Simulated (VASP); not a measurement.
A run of VASP 6.6.1:

Contents of POSCAR:

```
PbAu2
1.0
    0.0000000000      4.0224269413      4.0224269413
    4.0224269413      0.0000000000      4.0224269413
    4.0224269413      4.0224269413      0.0000000000
Pb Au
2 4
Direct
    0.5000000000      0.5000000000      0.5000000000
    0.7500000000      0.7500000000      0.7500000000
    0.1250000000      0.1250000000      0.1250000000
    0.6250000000      0.1250000000      0.1250000000
    0.1250000000      0.1250000000      0.6250000000
    0.1250000000      0.6250000000      0.1250000000
```

INCAR.step1

```
PREC = Accurate ; ENCUT = 520
ISMEAR = 0 ; SIGMA = 0.02
LREAL = False ; LASPH = True
NELM = 100 ; NBANDS = 45
GGA = PE ; ALGO = Normal
EDIFF = 1E-4 ; LWAVE = True
LCHARG = False
```

INCAR.step2

```
PREC = Accurate ; ENCUT = 520
EDIFF = 1E-6 ; ISMEAR = 0
SIGMA = 0.02 ; LREAL = False
LASPH = True ; NELM = 100
ALGO = Normal ; ISIF = 2
LWAVE = False ; LCHARG = True
METAGGA = R2SCAN ; LMIXTAU = True
LELF = True ; LVHAR = True
NBANDS = 45 ; ISTART = 1
```

File KPOINTS:

```
Automatic mesh
0
Gamma
  8 8 8
```

Potentials or basis: VASP PAW PBE potentials, release 64 (Pb_d, Au).

The run is started by

```console
$ cat potpaw_PBE.64/Pb_d/POTCAR potpaw_PBE.64/Au/POTCAR > POTCAR
$ cp INCAR.step1 INCAR
$ mpirun -np 1 vasp_std > vasp.out
$ cp INCAR.step2 INCAR
$ mpirun -np 1 vasp_std > vasp.out
```

Hardware: 1 thread of Intel Xeon 8259CL, on a shared host.

Task: How long does it take, and how much memory?

Result: Run time: 23 min on 1 thread of Intel Xeon 8259CL, with other jobs on the host, peak memory 0.34 GiB. Counts: k points 29.
